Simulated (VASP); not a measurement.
Wanted: the native input for a VASP 6.6.1 run.

| Quantity | Value |
| --- | --- |
| Task | single point |
| Functional | PBE |
| Potentials or basis | VASP PAW PBE potentials, release 64 (Na_pv, Rh_pv) |
| Cutoff | 520 eV |
| k mesh | 8 × 4 × 4 |
| Occupations | gaussian, width 0.2 eV |
| Spin | no spin polarisation |
| Dipole correction | no |
| Further INCAR settings | ALGO = Fast; EDIFF = 1e-06; NBANDS = 30 |

The structure of NaRh lies in POSCAR:

```
NaRh
1.0
   -1.3725561392     -2.3759901092      0.0002441589
    4.1793414043     -2.4139187439      0.0002057889
    0.0001643883      0.0006522101      5.0127603470
Na Rh
2 2
Direct
    0.8747899704      0.2882409403      0.4999948367
    0.3747699704      0.7882326023      0.5000059837
    0.3752170370      0.4617581580      0.9999966741
    0.8752230222     -0.0382317007      0.0000025055
```

One way to write it, as run:

INCAR

```
SYSTEM = NaRh
PREC = Accurate
ENCUT = 520
EDIFF = 1E-6
ISMEAR = 0
SIGMA = 0.2
LREAL = .False.
LASPH = .True.
NELM = 100
ALGO = Fast
ISIF = 2
LWAVE = .False.
LCHARG = .False.
GGA = PE
NBANDS = 30
```

KPOINTS

```
regular mesh
0
Gamma
  8 4 4
  0 0 0
```

Potentials or basis: VASP PAW PBE potentials, release 64 (Na_pv, Rh_pv).

Command:

```sh
$ cat potpaw_PBE.64/Na_pv/POTCAR potpaw_PBE.64/Rh_pv/POTCAR > POTCAR
$ mpirun -np 1 vasp_std > vasp.out
```

Results of the run:

```yaml
Pressure: 0.1 GPa
Band_gap_on_the_k_mesh: zero (bands 22 and 23 overlap by 1.38 eV)
```

It took 110 s on 1 thread of Intel(R) Xeon(R) Platinum 8259CL CPU @ 2.50GHz (Skylake/Cascade Lake) (shared host), peak memory 0.24 GiB.
